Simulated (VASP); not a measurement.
Wanted: the native input for a VASP 6.6.1 run.

```
Task                   : single point
Functional             : PBE
Dispersion             : D3(BJ)
Potentials or basis    : VASP PAW PBE potentials, release 64 (Se, Mo_sv)
Cutoff                 : 400 eV
k mesh                 : 9 × 9 × 1
Occupations            : gaussian, width 0.02 eV
Spin                   : no spin polarisation
Dipole correction      : yes
Further INCAR settings : ALGO = Normal; EDIFF = 1e-06; NBANDS = 20; NELMDL = -8
```

The structure of MoSe2 lies in POSCAR:

```
MoSe2
1.0
    3.2820000000      0.0000000000      0.0000000000
   -1.6410000000      2.8422953752      0.0000000000
    0.0000000000      0.0000000000     32.6832869434
Se Mo
2 1
Direct
    0.3333333333      0.6666666667      0.4460772329
    0.3333333333      0.6666666667      0.5538999254
    0.0000000000      0.0000000000      0.4999876001
```

The input as run:

INCAR

```
PREC = Accurate
ENCUT = 400
EDIFF = 1E-6
ISMEAR = 0
SIGMA = 0.02
LREAL = False
LASPH = True
NELM = 120
ALGO = Normal
ISIF = 2
LWAVE = False
LCHARG = False
LDIPOL = True
IDIPOL = 3
DIPOL = 0.5 0.5 0.500
GGA = PE
IVDW = 12
NBANDS = 20
GGA_COMPAT = False
NELMDL = -8
```

KPOINTS

```
regular mesh
0
Gamma
  9 9 1
```

Potentials or basis: VASP PAW PBE potentials, release 64 (Se, Mo_sv).

Run with:

```sh
$ cat potpaw_PBE.64/Se/POTCAR potpaw_PBE.64/Mo_sv/POTCAR > POTCAR
$ mpirun -np 1 vasp_std > vasp.out
```

Results of the run:

```
Largest force              : 1.238 eV/Å
Band gap on the k mesh     : 1.35 eV (least direct gap 1.64 eV)
Dispersion energy per atom : -0.341 eV
```

Wall time 84 s on 1 thread of Intel(R) Xeon(R) Platinum 8259CL CPU @ 2.50GHz (Skylake/Cascade Lake) (shared host), peak memory 0.37 GiB.
